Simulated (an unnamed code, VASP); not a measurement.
Two plane-wave programs on V

The input INCAR:

```
SYSTEM = V
ALGO     = Normal         ! electronic algorithm
EDIFF    = 1E-6           ! SCF threshold, eV
ENCUT    = 520            ! plane-wave cutoff, eV
GGA      = RP             ! functional
ISIF     = 2              ! what is computed and relaxed
ISMEAR   = -1             ! smearing method
LASPH    = .TRUE.         ! aspherical terms in the spheres
LCHARG   = .FALSE.        ! write CHGCAR
LREAL    = .FALSE.        ! projectors in reciprocal space
LWAVE    = .FALSE.        ! write WAVECAR
NBANDS   = 26             ! bands
NELM     = 100            ! most SCF steps
PREC     = Accurate       ! precision mode
SIGMA    = 0.1            ! smearing width, eV
```

The input KPOINTS:

```
k-points
0
G
  9 9 15
  0 0 0
```

The input POSCAR:

```
V
1.0
    4.4851817216      0.0000000000      0.0000000000
   -2.2425908608      3.8842813115      0.0000000000
    0.0000000000      0.0000000000      2.4139656014
V
3
Direct
    0.0000000000      1.0000000000      0.0000000000
    0.3333333333      0.6666666667      0.5000000000
    0.6666666667      0.3333333333      0.5000000000
```

Input for the unnamed code:

```yaml
crystal:
  lattice:
    - [4.4851817216, 0.0, 0.0]
    - [-2.2425908608, 3.8842813115, 0.0]
    - [0.0, 0.0, 2.4139656014]
  atoms:
    - { symbol: V, position: [0.0, 1.0, 0.0] }
    - { symbol: V, position: [0.3333333333, 0.6666666667, 0.5] }
    - { symbol: V, position: [0.6666666667, 0.3333333333, 0.5] }
hamiltonian:
  xc: rpbe
  pseudopotentials:
    kind: paw
    paw:
      V: "pseudopotentials/V.paw"
basis:
  ecutwfc: 420
  fft_grid_basis: typed
kpoints:
  mp_grid: { grid: [9, 9, 15], shift: [0, 0, 0] }
magnetization:
  spin_polarized: false
scf:
  occupations: { method: fermi_dirac, width: 0.1 }
  lower_state_search: "off"
output:
  stress: true
```

Alike in both runs: task single point; functional RPBE; k mesh 9 × 9 × 15; occupations fermi-dirac, width 0.1 eV; no spin polarisation.

```csv
,VASP,unnamed code
version,VASP 6.6.1,unnamed code
potentials or method,"VASP PAW PBE potentials, release 64 (V_sv)","plane waves (420 eV) with PAW, scalar-relativistic"
plane-wave cutoff (eV),520,420
valence electrons in the cell,39,39
```

The unnamed code gave:

- pressure (GPa): -0.1
- traceless stress, the component that is largest in VASP (GPa): 0.22

Question: Estimate VASP's values.

Answer: Pressure (GPa): 0.2; traceless stress, the component that is largest in VASP (GPa): 0.37.

VASP's potentials were made for PBE, not for RPBE. The functional is the same, so the differences come from potentials, cutoffs and numerics.
